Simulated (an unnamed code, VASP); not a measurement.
**NbC in VASP and in the unnamed code**

```
Nb C
1.0
     0.00000    2.23455    2.23455
     2.23455    0.00000    2.23455
     2.23455    2.23455    0.00000
Nb C
1 1
Direct
  0.00000 0.00000 0.00000
  0.50000 0.50000 0.50000
```

Alike in both runs: functional PBE; k mesh 7 × 7 × 7; occupations fermi-dirac, width 0.05 eV; non-collinear spin, spin-orbit coupling.

|  | VASP | unnamed code |
| --- | --- | --- |
| version | VASP 6.6.1 | unnamed code |
| potentials or method | VASP PAW PBE potentials, release 64 (Nb_sv, C), cutoff 600 eV | all-electron LAPW, relativistic spinors |
| task | single point | band structure |

|  | VASP | unnamed code | unnamed code less VASP |
| --- | --- | --- | --- |
| pressure (GPa) | 2.7 | 3.2 | +0.56 |

The unnamed code ran all-electron here, and VASP with PAW potentials.

Noted on the unnamed code's run: the k mesh is thin for a metal, which can move the energy by tens of meV per atom.

Time and hardware:

- unnamed code: 68 s of wall time on 1 thread of an Arm Neoverse V2, started by `dft run input.yaml --threads 1 --pin off --max-ram 3072MiB --backend cpu --events-out ev --progress --plain --runs-dir out`.

Each time is that of a single run on a shared host, so it is rough. A time includes anything else that the run computed. The unnamed code was a development build. These times show the scale of the cost.
